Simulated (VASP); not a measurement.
Set up this calculation in VASP 6.6.1, as the native input.

| Property | Result |
| --- | --- |
| Task | relaxation of cell and atoms |
| Functional | PBE |
| Potentials or basis | VASP PAW PBE potentials, release 64 (Cs_sv, Nd_3, Se), 4f in core |
| Cutoff | 500 eV |
| k mesh | 4 × 4 × 2 |
| Occupations | gaussian, width 0.1 eV |
| Spin | no spin polarisation |
| Dipole correction | no |
| Further INCAR settings | ALGO = Normal; EDIFF = 1e-07; IBRION = 2; EDIFFG = -0.04; NSW = 90; ISIF = 3 |

The structure of Cs2NdSe lies in POSCAR:

```
Cs2NdSe
1.0
    5.0513830900      0.0000000000      0.0000000000
    0.0000000000      5.0513830900      0.0000000000
    0.0000000000      0.0000000000     11.2302046200
Cs Nd Se
4 2 2
Direct
    0.5000000000      0.5000000000      0.0000000000
    0.0000000000      0.0000000000      0.0000000000
    0.0000000000      0.5000000000      0.3584829900
    0.5000000000      0.0000000000      0.6415170100
    0.0000000000      0.5000000000      0.7342339800
    0.5000000000      0.0000000000      0.2657660200
    0.5000000000      0.5000000000      0.5000000000
    0.0000000000      0.0000000000      0.5000000000
```

The cell was generated, and may not be a known phase.

These files were run (other wordings do the same):

INCAR

```
PREC = Accurate
ENCUT = 500
EDIFF = 1E-7
ISMEAR = 0
SIGMA = 0.1
LREAL = False
LASPH = True
NELM = 200
ALGO = Normal
ISIF = 3
LWAVE = False
LCHARG = False
GGA = PE
IBRION = 2
NSW = 90
EDIFFG = -0.04
GGA_COMPAT = False
NELMIN = 4
LMAXMIX = 6
```

KPOINTS

```
Automatic mesh
0
Gamma
  4 4 2
```

Potentials or basis: VASP PAW PBE potentials, release 64 (Cs_sv, Nd_3, Se), 4f in core.

Command:

```bash
$ cat potpaw_PBE.64/Cs_sv/POTCAR potpaw_PBE.64/Nd_3/POTCAR potpaw_PBE.64/Se/POTCAR > POTCAR
$ mpirun -np 1 vasp_std > vasp.out
```

Results of the run:

```yaml
Relaxed_volume: 67.48 Å³/atom
Relaxed_cell: a = 5.800 Å, b = 5.800 Å, c = 16.046 Å, α = 90.00°, β = 90.00°, γ = 90.00°
Space_group_after_relaxing_to_0.1_Å: P4/nmm (No. 129)
Energy_gained_by_relaxing: 1006.4 meV/atom
Ionic_steps: 43
Pressure_after_relaxing: 0.0 GPa
Largest_force_after_relaxing: 0.012 eV/Å
Band_gap_on_the_k_mesh: zero (bands 35 and 36 overlap by 0.99 eV)
```

Caveat: the volume moved by over 15 % at a fixed basis, so the end points are rough; spin-orbit coupling is left out, which moves the levels of the heavy elements; the 4f electrons are frozen in the core, so they carry no moment and show no levels; the run has no spin polarisation.

It took 56 min on 1 thread of Intel(R) Xeon(R) 6975P-C (Granite Rapids), with other jobs on the host, peak memory 0.5 GiB.
